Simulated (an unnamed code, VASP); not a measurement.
# Cd: VASP beside the unnamed code

The input INCAR:

```
SYSTEM = Cd
PREC = Accurate
ENCUT = 520
EDIFF = 1E-6
ISMEAR = -1
SIGMA = 0.03
LREAL = .FALSE.
LASPH = .TRUE.
NELM = 100
ALGO = Normal
ISIF = 2
LWAVE = .FALSE.
LCHARG = .FALSE.
GGA = PS
NBANDS = 19
```

File KPOINTS:

```
regular mesh
0
G
  14 14 6
  0 0 0
```

The input POSCAR:

```
Cd
1.0
    2.9584748202      0.0000000000      0.0000000000
   -1.4792374101      2.5621143508      0.0000000000
    0.0000000000      0.0000000000      5.8859279300
Cd
2
Direct
    0.3333333333      0.6666666667      0.2500000000
    0.6666666667      0.3333333333      0.7500000000
```

Input for the unnamed code:

```yaml
crystal:
  lattice:
    - [2.9584748202, 0.0, 0.0]
    - [-1.4792374101, 2.5621143508, 0.0]
    - [0.0, 0.0, 5.88592793]
  atoms:
    - { symbol: Cd, position: [0.3333333333, 0.6666666667, 0.25] }
    - { symbol: Cd, position: [0.6666666667, 0.3333333333, 0.75] }
kpoints:
  mp_grid: { grid: [14, 14, 6] }
  band_path:
    path:
      - [0.0, 0.0, 0.0]
      - [0.5, 0.0, 0.0]
      - [0.3333333333, 0.3333333333, 0.0]
      - [0.0, 0.0, 0.0]
      - [0.0, 0.0, 0.5]
      - [0.5, 0.0, 0.5]
      - [0.3333333333, 0.3333333333, 0.5]
      - [0.0, 0.0, 0.5]
      - [0.5, 0.0, 0.5]
    npoints: 14
scf:
  occupations: { method: fermi_dirac, width: 0.03 }
hamiltonian:
  xc: pbesol
  pseudopotentials: { kind: all_electron, lapw: { basis_error: 0.00025 } }
output:
  forces: true
  stress: true
  eigenvalues: true
  fatbands: true
  populations: true
  dos: { projected: true, de: 0.2, e_range: [-14, 8] }
```

Alike in both runs: task single point; functional PBEsol; k mesh 14 × 14 × 6; occupations fermi-dirac, width 0.03 eV; no spin polarisation.

|  | VASP | unnamed code |
| --- | --- | --- |
| version | VASP 6.6.1 | unnamed code |
| potentials or method | VASP PAW PBE potentials, release 64 (Cd), cutoff 520 eV | all-electron LAPW, scalar-relativistic |

VASP gave:

```
pressure (GPa)                                                : -1.9
traceless stress, the component that is largest in VASP (GPa) : -0.12
```

Problem. Which values does the unnamed code return?

Solution. Pressure (GPa): -2.2; traceless stress, the component that is largest in VASP (GPa): 0.03.

VASP's potentials were made for PBE, not for PBEsol. The unnamed code ran all-electron here, and VASP with PAW potentials.

Run times:

|  | VASP | unnamed code |
| --- | --- | --- |
| wall time | not given | 49 s |
| run on | 1 core | 1 thread |
| processor | Intel Xeon 6975P-C (Granite Rapids) | Arm Neoverse V1 |
| launch command | `mpirun -np 1 vasp_std > vasp.out` | `dft run input.yaml --threads 1 --pin off --max-ram 2048MiB --backend cpu --events-out ev --progress --plain --runs-dir out` |

Each time is that of a single run on a host shared with other jobs, which can slow it. A time includes anything else that the run computed. The unnamed code was a development build.
